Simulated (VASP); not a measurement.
Here is a VASP 6.6.1 calculation.

The input INCAR:

```
ALGO = Normal
EDIFF = 1E-6
ENCUT = 520
GGA = PE
ISIF = 2
ISMEAR = 0
KPAR = 2
LASPH = T
LCHARG = T
LREAL = F
LVHAR = T
LWAVE = F
NBANDS = 50
NELM = 100
PREC = Accurate
SIGMA = 0.02
```

The input KPOINTS:

```
k-points
0
Gamma
  4 6 6
```

POSCAR

```
SnSe
1.0
   11.9735690948      0.0000000000      0.0000000000
    0.0000000000      4.2255400235      0.0000000000
    0.0000000000      0.0000000000      4.6131379790
Sn Se
4 4
Direct
    0.1241587732      0.2500000000      0.1215141557
    0.3758412268      0.7500000000      0.6215141557
    0.6241587732      0.2500000000      0.3784858443
    0.8758412268      0.7500000000      0.8784858443
    0.3538179976      0.2500000000      0.0252030361
    0.1461820024      0.7500000000      0.5252030361
    0.8538179976      0.2500000000      0.4747969639
    0.6461820024      0.7500000000      0.9747969639
```

Potentials or basis: VASP PAW PBE potentials, release 64 (Sn_d, Se).

Run with:

```bash
$ cat potpaw_PBE.64/Sn_d/POTCAR potpaw_PBE.64/Se/POTCAR > POTCAR
$ mpirun -np 2 vasp_std > vasp.out
```

(1) Predict the largest force.

(2) Estimate the pressure.

## Answers

(1) 0.013 eV/Å.

(2) -0.6 GPa.

The PBE single point behind this (8 atoms in its input) needed 2.1 min of wall time on 2 MPI ranks of Intel Xeon 6975P-C (Granite Rapids). The host was shared with other jobs, which can slow a run.
